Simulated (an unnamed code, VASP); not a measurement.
# Two plane-wave programs on Bi4BN3

```
B Bi N
1.0
     5.50140    0.00000    0.00000
     0.00000    5.50140    0.00000
     0.00000    0.00000    5.50140
B Bi N
1 4 3
Direct
  0.50000 0.50000 0.50000
  0.00000 0.50000 0.50000
  0.50000 0.00000 0.50000
  0.50000 0.50000 0.00000
  0.00000 0.00000 0.00000
  0.50000 0.00000 0.00000
  0.00000 0.50000 0.00000
  0.00000 0.00000 0.50000
```

Alike in both runs: task relaxation of cell and atoms; functional PBE; k mesh 2 × 2 × 2; occupations gaussian, width 0.15 eV; no spin polarisation.

|  | VASP | unnamed code |
| --- | --- | --- |
| version | VASP 6.6.1 | unnamed code |
| potentials or method | VASP PAW PBE potentials, release 64 (B, Bi_d, N) | scalar-relativistic, plane waves, PAW |
| plane-wave cutoff (eV) | 600 | 420 |
| valence electrons in the cell | 78 | 78 |

```tsv
	VASP	unnamed code	unnamed code less VASP
gap on the k mesh at the Fermi level, each at its own relaxed structure (eV)	none	none	-
relaxed volume (Å³/atom)	17.20	17.24	+0.035
relaxed length of the cell vector where the two differ most in proportion (Å)	5.163	5.167	+0.0035
```

A gap of «none» marks a metal or a gap that the smearing closes.

The k mesh is coarse, so the values compare programs but aren't converged. Spin-orbit coupling is off throughout. Noted on VASP's run: the volume moved by over 15 %.

Run times:

|  | VASP | unnamed code |
| --- | --- | --- |
| wall time | not given | 9.8 s |
| run on | 1 core | 1 thread |
| processor | virtual AMD Turin | Intel Xeon Platinum 8375C (Ice Lake) |
| launch command | `mpirun -np 1 vasp_std > vasp.out` | `dft run input.yaml --threads 1 --pin off --max-ram 2560MiB --backend cpu --events-out ev --progress --plain --runs-dir out` |

Each time is that of a single run on a host shared with other jobs, which can slow it. The unnamed code's time covers its whole relaxation, of 5 steps. The unnamed code was a development build. These times show the scale of the cost.
